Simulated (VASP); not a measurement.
The system is MnFe2N2.

```
Mn Fe N
1.0
     2.89414    0.00000    0.00000
    -1.44707    2.50640    0.00000
     0.00000    0.00000    6.29437
Mn Fe N
1 2 2
Direct
  0.00000 0.00000 0.50000
  0.66667 0.33333 0.16720
  0.33333 0.66667 0.83280
  0.66667 0.33333 0.70681
  0.33333 0.66667 0.29319
```

Base run:

```yaml
Program: VASP 6.6.1
Functional: PBE
Potentials_or_basis: VASP PAW PBE potentials, release 64 (Mn_pv, Fe, N)
Cutoff: 520 eV
k_mesh: 12 × 12 × 6
Occupations: gaussian, width 0.1 eV
Spin: collinear spin, ferromagnetic start
Starting_moments: "[0.5, 0.0, 0.0, 0.0, 0.0] μB"
```

Its results: pressure -6.2 GPa; net moment 0.39 μB per cell; site moments Mn -0.12; Fe +0.26; N -0.01 μB; largest force 0.495 eV/Å.

Task: The run is repeated on the same cell with these changes: moments at the start from [0.5, 0.0, 0.0, 0.0, 0.0] to [5.0, 0.0, 0.0, 0.0, 0.0]. What comes out?

Result: Pressure 0.0 GPa; net moment 2.75 μB per cell; site moments Mn +2.60; Fe +0.10; N -0.03 μB; largest force 0.110 eV/Å.

Caveats: the stress differs along the axes, from -12 to -3 GPa (at least some runs); the run started ferromagnetic, and an antiferromagnetic order may lie lower in energy (at least some runs).

Of two timed runs behind this (PBE single point; inputs of 5 atoms), the shorter needed 5.2 min of wall time and the longer 8.2 min, on one MPI rank of Intel Xeon Platinum 8259CL (Skylake/Cascade Lake). Launch command: `mpirun -np 1 vasp_std > vasp.out`. The hosts were shared, so the times are rough.
